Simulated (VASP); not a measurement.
# BN (R3m) in VASP: notebook

Runs on BN. Level: LDA. Tasks: single point, relaxation of cell and atoms.

Everything below comes from runs of VASP 6.6.1. Logs are shortened: lines on timing, memory, paths and dates and some standing lists are left out, and cuts for length are marked.

## Step 1: The cell of the first run

It takes space group R3m (No. 160, trigonal). The conventional cell has a = 2.489 Å, b = 2.489 Å, c = 9.673 Å, α = 90.00°, β = 90.00°, γ = 120.00°. B (site symmetry 3m) has 3 N at 1.44 Å within 1.9 Å. N (site symmetry 3m) has 3 B at 1.44 Å within 1.9 Å.

## Step 2: Single point, LDA

INCAR

```
SYSTEM = BN
  PREC = Accurate
  ENCUT = 600
  EDIFF = 1E-6
  ISMEAR = 0
  SIGMA = 0.01
  LREAL = .FALSE.
  LASPH = .TRUE.
  NELM = 120
  ALGO = Normal
  ISIF = 2
  LWAVE = .FALSE.
  LCHARG = .FALSE.
  GGA = CA
  NBANDS = 11
  GGA_COMPAT = .FALSE.
```

KPOINTS

```
regular mesh
0
G
  12 12 12
  0 0 0
```

POSCAR

```
BN
1.0
    1.2443010429      0.7183975420      3.2243181152
   -1.2443010429      0.7183975420      3.2243181152
    0.0000000000     -1.4367950841      3.2243181152
B N
1 1
Direct
    0.9997390147      0.9997390147      0.9997390147
    0.3326939853      0.3326939853      0.3326939853
```

Potentials or basis: VASP PAW LDA potentials, release 64 (B, N).

Run with:

```
$ cat potpaw_LDA.64/B/POTCAR potpaw_LDA.64/N/POTCAR > POTCAR
$ mpirun -np 1 vasp_std > vasp.out
```

OUTCAR:

```text
SYSTEM = BN
   PREC = Accurate
   ENCUT = 600
   EDIFF = 1E-6
   ISMEAR = 0
   LREAL = .FALSE.
   LASPH = .TRUE.
   NELM = 120
   ISIF = 2
   GGA = CA

 ion  position               nearest neighbor table
   1  1.000  1.000  1.000-   2 1.44   2 1.44   2 1.44
   2  0.333  0.333  0.333-   1 1.44   1 1.44   1 1.44

  LATTYP: Found a trigonal (rhomboedric) cell.
 ALAT       =     3.5299585581
 COS(alpha) =     0.7514912343

  Lattice vectors:

 A1 = (   1.2443010429,   0.7183975420,   3.2243181152)
 A2 = (  -1.2443010429,   0.7183975420,   3.2243181152)
 A3 = (   0.0000000000,  -1.4367950841,   3.2243181152)

Analysis of symmetry for initial positions (statically):
=====================================================================
 Subroutine PRICEL returns:
 Original cell was already a primitive cell.

 Routine SETGRP: Setting up the symmetry group for a
 trigonal (rhombohedral) supercell.

 Subroutine GETGRP returns: Found  6 space group operations
 (whereof  6 operations were pure point group operations)
 out of a pool of 12 trial point group operations.

The static configuration has the point symmetry C_3v.

Analysis of symmetry for dynamics (positions and initial velocities):
=====================================================================
 Subroutine PRICEL returns:
 Original cell was already a primitive cell.

 Routine SETGRP: Setting up the symmetry group for a
 trigonal (rhombohedral) supercell.

 Subroutine GETGRP returns: Found  6 space group operations
 (whereof  6 operations were pure point group operations)
 out of a pool of 12 trial point group operations.

The dynamic configuration has the point symmetry C_3v.

 Subroutine INISYM returns: Found  6 space group operations
 (whereof  6 operations are pure point group operations),
 and found     1 'primitive' translations

----------------------------------------------------------------------------------------

                                     Primitive cell

  volume of cell :      17.2934

  direct lattice vectors                    reciprocal lattice vectors
     1.244301043  0.718397542  3.224318115     0.401832019  0.231997824  0.103381032
    -1.244301043  0.718397542  3.224318115    -0.401832019  0.231997824  0.103381032
     0.000000000 -1.436795084  3.224318115     0.000000000 -0.463995648  0.103381032

  length of vectors
     3.529958558  3.529958558  3.529958558     0.475373116  0.475373116  0.475373116

  position of ions in fractional coordinates (direct lattice)
     0.999739015  0.999739015  0.999739015
     0.332693985  0.332693985  0.332693985

  ion indices of the primitive-cell ions
   primitive index   ion index
                 1           1
                 2           2

----------------------------------------------------------------------------------------

 KPOINTS: regular mesh

Automatic generation of k-mesh.
 Grid dimensions read from file:
 generate k-points for:   12   12   12

 Generating k-lattice:

  Cartesian coordinates                     Fractional coordinates (reciprocal lattice)
     0.033486002  0.019333152  0.008615086     0.083333333  0.000000000  0.000000000
    -0.033486002  0.019333152  0.008615086     0.000000000  0.083333333  0.000000000
     0.000000000 -0.038666304  0.008615086    -0.000000000 -0.000000000  0.083333333

  Length of vectors
     0.039614426  0.039614426  0.039614426

  Shift w.r.t. Gamma in fractional coordinates (k-lattice)
     0.000000000  0.000000000  0.000000000

 Subroutine IBZKPT returns following result:
 ===========================================

 Found    189 irreducible k-points:

 Following reciprocal coordinates:
            Coordinates               Weight
  0.000000  0.000000  0.000000      1.000000
  0.083333  0.000000 -0.000000      6.000000
  0.166667  0.000000  0.000000      6.000000
  0.250000  0.000000  0.000000      6.000000
  0.333333  0.000000 -0.000000      6.000000
  0.416667  0.000000  0.000000      6.000000
[... 16 lines left out ...]
  0.500000  0.166667 -0.000000     12.000000
 -0.416667  0.166667  0.000000     12.000000
 [... further k-points ...]
   k-points           NKPTS =    189   k-points in BZ     NKDIM =    189   number of bands    NBANDS=     11
   number of dos      NEDOS =    301   number of ions     NIONS =      2
   total plane-waves  NPLWV =  21952
   dimension x,y,z NGX =    28 NGY =   28 NGZ =   28
   dimension x,y,z NGXF=    56 NGYF=   56 NGZF=   56
   ions per type =               1   1
   NGX,Y,Z   is equivalent  to a cutoff of  13.19, 13.19, 13.19 a.u.
   NGXF,Y,Z  is equivalent  to a cutoff of  26.37, 26.37, 26.37 a.u.
 SYSTEM =  BN
   PREC   = accura    normal or accurate (medium, high low for compatibility)
   ISTART =      0    job   : 0-new  1-cont  2-samecut
   ICHARG =      2    charge: 1-file 2-atom 10-const
   ISPIN  =      1    spin polarized calculation?
   LNONCOLLINEAR =      F non collinear calculations
   LSORBIT =      F    spin-orbit coupling
   LASPH  =      T    aspherical Exc in radial PAW
   ENCUT  =  600.0 eV  44.10 Ry    6.64 a.u.   7.05  7.05  7.05*2*pi/ulx,y,z
   NELM   =    120;   NELMIN=  2; NELMDL= -5     # of ELM steps
   EDIFF  = 0.1E-05   stopping-criterion for ELM
   LREAL  =      F    real-space projection
[... 7 lines left out ...]
   TEBEG  =    0.0;   TEEND  =   0.0 temperature during run
   PSTRESS=    0.0 pullay stress
   NELECT =       8.0000    total number of electrons
   NUPDOWN=      -1.0000    fix difference up-down
   EMIN   =  10.00;   EMAX   =-10.00  energy-range for DOS
   EFERMI =   0.00;   METHOD = LEGACY
   ISMEAR =     0;   SIGMA  =   0.01  broadening in eV -4-tet -1-fermi 0-gaus
   EFERMI_NEDOS =   21; number of points for ismear=-14 and -15
   IALGO  =     38    algorithm
   IMIX   =      4    mixing-type and parameters
     AMIX     =   0.40;   BMIX     =  1.00
     AMIX_MAG =   1.60;   BMIX_MAG =  1.00
  volume/ion in A,a.u.               =       8.65        58.35
  Fermi-wavevector in a.u.,A,eV,Ry     =   1.266130  2.392639 21.811303  1.603086
  Thomas-Fermi vector in A             =   2.399347
   LORBIT       =      0    0 simple, 1 ext, 2 COOP (PROOUT), +10 PAW based schemes
   GGA     = CA    functional components
   LHFCALC =     F    Hartree Fock is set to
   AEXX    =    0.0000 exact exchange contribution
   IVDW    =     0    specifies the selected vdW correction
   LEPSILON=     F    determine dielectric tensor
   LRPA    =     F    only Hartree local field effects (RPA)
 non-spin polarized calculation
 Gauss-broadening in eV      SIGMA  =   0.01
  energy-cutoff  :      600.00
  volume of cell :       17.29
 maximum number of plane-waves:       592
   NGX = 15   NGY = 15   NGZ = 15

 number of electron       8.0000000 magnetization

 Free energy of the ion-electron system (eV)
  ---------------------------------------------------
  ext. energy  EPLUGINS =         0.00000000
  ---------------------------------------------------
  free energy    TOTEN  =       -19.29399954 eV

  energy without entropy =      -19.29399954  energy(sigma->0) =      -19.29399954

 E-fermi :   2.5221     XC(G=0): -10.7493

 val. band max:        2.4501048164   @ k =  -0.3333   0.2500   0.0000
 cond. band min:       6.4697979333   @ k =   0.5000   0.5000   0.0000
 fundamental gap:      4.0196931169
 Fermi energy:         2.5220661007

 k-point     1 :       0.0000    0.0000    0.0000
  band No.  band energies     occupation
      1     -15.2661      2.00000
      2      -1.5776      2.00000
      3       1.1816      2.00000
      4       1.1816      2.00000
      5       7.6040      0.00000
      6      14.1667      0.00000
      7      14.1667      0.00000
      8      15.6894      0.00000
      9      17.7716      0.00000
     10      28.4794      0.00000
     11      31.1076      0.00000

 k-point     2 :       0.0833    0.0000   -0.0000
  band No.  band energies     occupation
      1     -15.1250      2.00000
      2      -1.4345      2.00000
      3       0.6190      2.00000
      4       0.9201      2.00000
      5       7.8896      0.00000
      6      14.0983      0.00000
      7      14.7664      0.00000
      8      15.2098      0.00000
      9      18.1961      0.00000
     10      28.4916      0.00000
     11      29.0289      0.00000

 k-point     3 :       0.1667    0.0000    0.0000
  band No.  band energies     occupation
      1     -14.7091      2.00000
      2      -1.0322      2.00000
      3      -0.7759      2.00000
      4       0.2840      2.00000
      5       8.6403      0.00000
      6      13.8065      0.00000
      7      14.1093      0.00000
      8      16.3951      0.00000
      9      19.1914      0.00000
     10      25.6920      0.00000
     11      27.8161      0.00000

 k-point     4 :       0.2500    0.0000    0.0000
  band No.  band energies     occupation
      1     -14.0455      2.00000
      2      -2.6118      2.00000
      3      -0.4523      2.00000
      4      -0.3139      2.00000
      5       9.6443      0.00000
      6      12.2127      0.00000
      7      13.9910      0.00000
      8      18.6989      0.00000
      9      20.1205      0.00000
     10      23.5778      0.00000
     11      26.1647      0.00000
[... 239 lines left out ...]
 k-point    22 :       0.4167    0.1667   -0.0000
  band No.  band energies     occupation
      1     -12.8085      2.00000
      2      -4.4347      2.00000
      3      -2.2839      2.00000
      4       0.5566      2.00000
      5       9.3475      0.00000
      6      13.1474      0.00000
      7      15.5478      0.00000
      8      18.1492      0.00000
      9      19.8124      0.00000
     10      23.0798      0.00000
     11      26.1752      0.00000

 k-point    23 :       0.5000    0.1667   -0.0000
  band No.  band energies     occupation
      1     -12.0288      2.00000
      2      -5.6893      2.00000
      3      -2.7914      2.00000
      4       1.5151      2.00000
      5       8.1933      0.00000
      6      14.0127      0.00000
      7      15.8307      0.00000
      8      17.6300      0.00000
      9      20.0569      0.00000
     10      23.0766      0.00000
     11      26.2759      0.00000

 k-point    24 :      -0.4167    0.1667    0.0000
  band No.  band energies     occupation
      1     -11.6855      2.00000
      2      -6.2139      2.00000
      3      -2.9614      2.00000
      4       2.1645      2.00000
      5       7.5777      0.00000
      6      13.9960      0.00000
      7      16.0151      0.00000
      8      16.8330      0.00000
      9      20.5131      0.00000
     10      23.7290      0.00000
     11      26.0456      0.00000

 [... further k-points ...]
[... 5 lines left out ...]
  --------------------------------------------------------------------------------------
  -------------------------------------------------------------------------------------
  Total        0.0612028      0.0612028     -0.0246450      0.0000000      0.0000000     -0.0000000
  in kB        5.6702515      5.6702515     -2.2832825      0.0000000      0.0000000     -0.0000000
  external PRESSURE =       3.0190735 kB  Pullay stress =       0.0000000 kB

 VOLUME and BASIS-vectors are now :
 -----------------------------------------------------------------------------
  energy-cutoff  :      600.00
  volume of cell :       17.29
      direct lattice vectors                 reciprocal lattice vectors
     1.244301043  0.718397542  3.224318115     0.401832019  0.231997824  0.103381032
    -1.244301043  0.718397542  3.224318115    -0.401832019  0.231997824  0.103381032
     0.000000000 -1.436795084  3.224318115     0.000000000 -0.463995648  0.103381032

 POSITION                                       TOTAL-FORCE (eV/Angst)
 -----------------------------------------------------------------------------------
      0.00000     -0.00000      9.67043         0.000000     -0.000000      0.000667
      0.00000     -0.00000      3.21813         0.000000      0.000000     -0.000667
 -----------------------------------------------------------------------------------
    total drift:                                0.000000      0.000000      0.000103

  FREE ENERGIE OF THE ION-ELECTRON SYSTEM (eV)
  ---------------------------------------------------
  free  energy   TOTEN  =       -19.2939995442 eV

  energy  without entropy=      -19.2939995442  energy(sigma->0) =      -19.29399954
```

It took 78 s on 1 thread of Intel Xeon 8259CL, shared host; peak memory 0.17 GiB.

Results:

| Property | Result |
| --- | --- |
| Free energy | -19.2940 eV |
| Pressure | 0.3 GPa |
| Band gap on the k mesh | 4.02 eV (least direct gap 4.61 eV) |

Stress tensor (GPa, compression positive):
```
 0.57  0.00  0.00
 0.00  0.57  0.00
 0.00  0.00 -0.23
```

A k mesh can miss the band edges.

## Step 3: Relaxation of cell and atoms, LDA

This run uses another cell than the first one, of 9.14 Å³/atom.

INCAR

```
SYSTEM = BN
ALGO = Normal
EDIFF = 1E-7
EDIFFG = -0.002
ENCUT = 600
GGA = CA
GGA_COMPAT = .FALSE.
IBRION = 2
ISIF = 3
ISMEAR = 0
LASPH = .TRUE.
LCHARG = .FALSE.
LREAL = .FALSE.
LWAVE = .FALSE.
NELM = 120
NELMIN = 4
NSW = 80
PREC = Accurate
SIGMA = 0.01
```

KPOINTS

```
k-points
0
G
  12 12 12
  0 0 0
```

POSCAR

```
BN
1.0
    1.2511217832      0.7223354983      3.3729344033
   -1.2511217832      0.7223354983      3.3729344033
    0.0000000000     -1.4446709967      3.3729344033
B N
1 1
Direct
    0.9996712000      0.9996712000      0.9996712000
    0.3327618000      0.3327618000      0.3327618000
```

Potentials or basis: VASP PAW LDA potentials, release 64 (B, N).

Run with:

```
$ cat potpaw_LDA.64/B/POTCAR potpaw_LDA.64/N/POTCAR > POTCAR
$ mpirun -np 1 vasp_std > vasp.out
```

It took 14 min on 1 thread of Intel Xeon 8259CL, shared host; peak memory 0.17 GiB.

The run converged. Its results:

```
Free energy                           : -19.2959 eV
Relaxed volume                        : 8.58 Å³/atom
Relaxed cell                          : a = 3.504 Å, b = 3.504 Å, c = 3.504 Å, α = 41.62°, β = 41.62°, γ = 41.62°
Space group after relaxing (to 0.1 Å) : R3m (No. 160)
Energy gained by relaxing             : 3.6 meV/atom
Ionic steps                           : 21
Pressure after relaxing               : 0.0 GPa
Band gap on the k mesh                : 3.99 eV (least direct gap 4.61 eV)
```

Step by step:
| step | energy change (eV) | largest force (eV/Å) | pressure (GPa) | volume (Å³) |
| --- | --- | --- | --- | --- |
| 1 | 0.0000 | 0.0023 | -3.98 | 18.29 |
| 2 | 0.0088 | 0.0006 | 7.17 | 17.69 |
| 3 | -0.0032 | 0.0017 | -0.35 | 18.08 |
| 4 | -0.0032 | 0.0017 | -0.27 | 18.08 |
| 5 | -0.0036 | 0.0014 | -0.25 | 18.03 |
| 6 | -0.0047 | 0.0108 | -0.20 | 17.87 |
| 7 | -0.0063 | 0.0304 | -0.07 | 17.55 |
| 8 | -0.0067 | 0.0730 | 0.33 | 16.92 |
| 9 | -0.0071 | 0.0525 | 0.11 | 17.21 |
| 10 | -0.0057 | 0.1685 | -1.39 | 17.15 |
| 11 | -0.0072 | 0.0050 | -0.21 | 17.19 |
| 12 | -0.0068 | 0.0480 | 1.26 | 17.10 |
| 13 | -0.0072 | 0.0020 | -0.02 | 17.18 |
| 14 | -0.0072 | 0.0021 | -0.01 | 17.18 |
| 15 | -0.0072 | 0.0021 | 0.02 | 17.17 |
| 16 | -0.0072 | 0.0036 | 0.03 | 17.17 |
| 17 | -0.0072 | 0.0037 | 0.01 | 17.17 |
| 18 | -0.0072 | 0.0039 | -0.04 | 17.17 |
| 19 | -0.0072 | 0.0023 | -0.03 | 17.16 |
| 20 | -0.0072 | 0.0025 | 0.00 | 17.15 |
| 21 | -0.0072 | 0.0010 | -0.01 | 17.16 |

Final structure:
```cif
data_structure
_symmetry_space_group_name_H-M 'P 1'
_symmetry_Int_Tables_number 1
_cell_length_a 3.5040
_cell_length_b 3.5040
_cell_length_c 3.5040
_cell_angle_alpha 41.621
_cell_angle_beta 41.621
_cell_angle_gamma 41.621
_cell_volume 17.16
loop_
_atom_site_label
_atom_site_type_symbol
_atom_site_fract_x
_atom_site_fract_y
_atom_site_fract_z
_atom_site_occupancy
B1 B 0.99977 0.99977 0.99977 1
N1 N 0.33266 0.33266 0.33266 1
```

Levels at points of the mesh, in eV from the valence-band top:
| k point | band 1 | band 2 | band 3 | band 4 | band 5 | band 6 | band 7 | band 8 |
| --- | --- | --- | --- | --- | --- | --- | --- | --- |
| (0.00, 0.00, 0.00) | -17.73 | -3.97 | -1.28 | -1.28 | 5.21 | 11.70 | 11.70 | 13.22 |
| (0.50, 0.00, 0.00) | -14.42 | -9.00 | -4.10 | -0.53 | 5.24 | 10.15 | 13.06 | 15.31 |
| (0.50, 0.50, 0.00) | -14.30 | -8.81 | -4.19 | -1.33 | 3.99 | 10.00 | 14.38 | 18.15 |
| (0.50, 0.50, 0.50) | -17.32 | -6.58 | -1.31 | -1.31 | 10.52 | 11.59 | 11.59 | 12.90 |
